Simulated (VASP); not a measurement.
The system is Be3CdSe4.

```xyz
8
Lattice="-2.6650 2.6650 5.3300 2.6650 -2.6650 5.3300 2.6650 2.6650 -5.3300" Properties=species:S:1:pos:R:3 pbc="T T T"
Be    0.0000    0.0000    5.3300
Be    0.0000    2.6650    2.6650
Be    2.6650    0.0000    2.6650
Cd    0.0000    0.0000    0.0000
Se    1.1993   -1.1993    6.7904
Se   -1.1992    1.1992    6.7904
Se    1.4658    1.4658   -1.4604
Se    1.1993    1.1992    3.8696
```

| Quantity | Value |
| --- | --- |
| Program | VASP 6.6.1 |
| Task | relaxation of cell and atoms |
| Functional | PBE |
| Potentials or basis | VASP PAW PBE potentials, release 64 (Be, Cd, Se) |
| Cutoff | 600 eV |
| k mesh | 3 × 3 × 3 |
| Occupations | gaussian, width 0.15 eV |
| Spin | no spin polarisation |

At the start: pressure 4.5 GPa; volume 18.93 Å³/atom.

Q: Where does the relaxation end?

A: Over 4 steps the energy falls by 18.3 meV/atom and the volume is 20.07 Å³/atom (+6.0 %); space group I-42m (No. 121, to 0.1 Å) before and after.

Step by step:
```tsv
step	energy change (eV)	largest force (eV/Å)	pressure (GPa)	volume (Å³)
1	0.0000	0.4525	4.50	151.42
2	-0.1332	0.0885	-1.19	163.38
3	-0.1420	0.1410	-0.17	160.85
4	-0.1465	0.0735	-0.08	160.55
```

Final structure:
```xyz
8
Lattice="-2.7244 2.7244 5.4076 2.7244 -2.7244 5.4076 2.7244 2.7244 -5.4076" Properties=species:S:1:pos:R:3 pbc="T T T"
Be    0.0000    0.0000    5.4076
Be    0.0000    2.7244    2.7038
Be    2.7244    0.0000    2.7038
Cd    0.0000    0.0000    0.0000
Se    1.2089   -1.2089    6.8905
Se   -1.2089    1.2089    6.8905
Se    1.5156    1.5156   -1.4828
Se    1.2089    1.2089    3.9248
```

Caveat: the k points lie up to 0.43 Å⁻¹ apart in the final cell; the relaxation stopped at a loose force limit of 0.08 eV/Å, so its end isn't a converged minimum.

The PBE cell relaxation behind this (8 atoms in its input) took 3.8 min on one MPI rank of Intel Xeon Platinum 8259CL (Skylake/Cascade Lake). Launch command: `mpirun -np 1 vasp_std > vasp.out`. The host was shared with other jobs.
